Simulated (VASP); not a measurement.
Set up this calculation in VASP 6.6.1, as the native input.

```yaml
Task: single point
Functional: PBE
Potentials_or_basis: VASP PAW PBE potentials, release 64 (Ga_d, O)
Cutoff: 520 eV
k_mesh: 6 × 6 × 6
Occupations: gaussian, width 0.1 eV
Spin: no spin polarisation
Dipole_correction: no
Further_INCAR_settings: ALGO = Normal; EDIFF = 1e-07; NBANDS = 55
```

The structure of Ga2O3 lies in POSCAR:

```
Ga2O3
1.0
    2.5272940988      1.4591339283      4.5430615790
   -2.5272940988      1.4591339283      4.5430615790
    0.0000000000     -2.9182678566      4.5430615790
Ga O
4 6
Direct
    0.3559097554      0.3559097554      0.3559097554
    0.1440902446      0.1440902446      0.1440902446
    0.6440902446      0.6440902446      0.6440902446
    0.8559097554      0.8559097554      0.8559097554
    0.5530089118      0.9469910882      0.2500000000
    0.2500000000      0.5530089118      0.9469910882
    0.9469910882      0.2500000000      0.5530089118
    0.4469910882      0.0530089118      0.7500000000
    0.7500000000      0.4469910882      0.0530089118
    0.0530089118      0.7500000000      0.4469910882
```

These files were run (other wordings do the same):

INCAR

```
PREC = Accurate
ENCUT = 520
EDIFF = 1E-7
ISMEAR = 0
SIGMA = 0.1
LREAL = F
LASPH = T
NELM = 60
ALGO = Normal
ISIF = 2
LWAVE = F
LCHARG = F
GGA = PE
NBANDS = 55
```

KPOINTS

```
regular mesh
0
Gamma
  6 6 6
```

Potentials or basis: VASP PAW PBE potentials, release 64 (Ga_d, O).

Command:

```sh
$ cat potpaw_PBE.64/Ga_d/POTCAR potpaw_PBE.64/O/POTCAR > POTCAR
$ mpirun -np 1 vasp_std > vasp.out
```

Results of the run:

```json
{"Pressure": "1.1 GPa", "Largest force": "0.007 eV/Å", "Band gap on the k mesh": "2.40 eV (least direct gap 2.63 eV)"}
```

It took 3 min on 1 thread of Intel(R) Xeon(R) Platinum 8488C (Sapphire Rapids), on a shared host, peak memory 0.3 GiB.
